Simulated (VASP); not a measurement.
Input of a VASP 6.6.1 run:

File INCAR:

```
PREC = Accurate ; ENCUT = 1340
EDIFF = 1E-6 ; ISMEAR = -1
SIGMA = 0.05 ; LREAL = False
LASPH = True ; NELM = 120
ALGO = Normal ; ISIF = 2
LWAVE = False ; LCHARG = False
GGA = RP ; NBANDS = 20
GGA_COMPAT = False
```

The input KPOINTS:

```
regular mesh
0
Gamma
  11 11 3
```

POSCAR

```
Al2O3
1.0
    2.9031983905      0.0000000000      0.0000000000
   -1.4515991953      2.5142435583      0.0000000000
    0.0000000000      0.0000000000      9.2310998630
Al O
2 3
Direct
    0.0000000000      0.0000000000      0.8470715819
    0.0000000000      0.0000000000      0.1529284181
    0.3333333333      0.6666666667      0.7730729512
    0.6666666667      0.3333333333      0.0000000000
    0.3333333333      0.6666666667      0.2269270488
```

Potentials or basis: VASP PAW PBE potentials, release 64 (Al, O_h).

Launch:

```sh
$ cat potpaw_PBE.64/Al/POTCAR potpaw_PBE.64/O_h/POTCAR > POTCAR
$ mpirun -np 1 vasp_std > vasp.out
```

Problem. Estimate the pressure.

Solution. -0.6 GPa.

Problem. What does it give for the largest force?

Solution. 0.042 eV/Å.

Stress tensor (GPa, compression positive):
```
-0.61  0.00  0.00
 0.00 -0.61  0.00
 0.00  0.00 -0.49
```

Caveat: the PAW data sets were made with another functional, which shifts forces and pressure a little.

The RPBE single point behind this (5 atoms in its input) took 4 min of wall time on one MPI rank of Intel Xeon Platinum 8259CL (Skylake/Cascade Lake). The host was shared with other jobs.
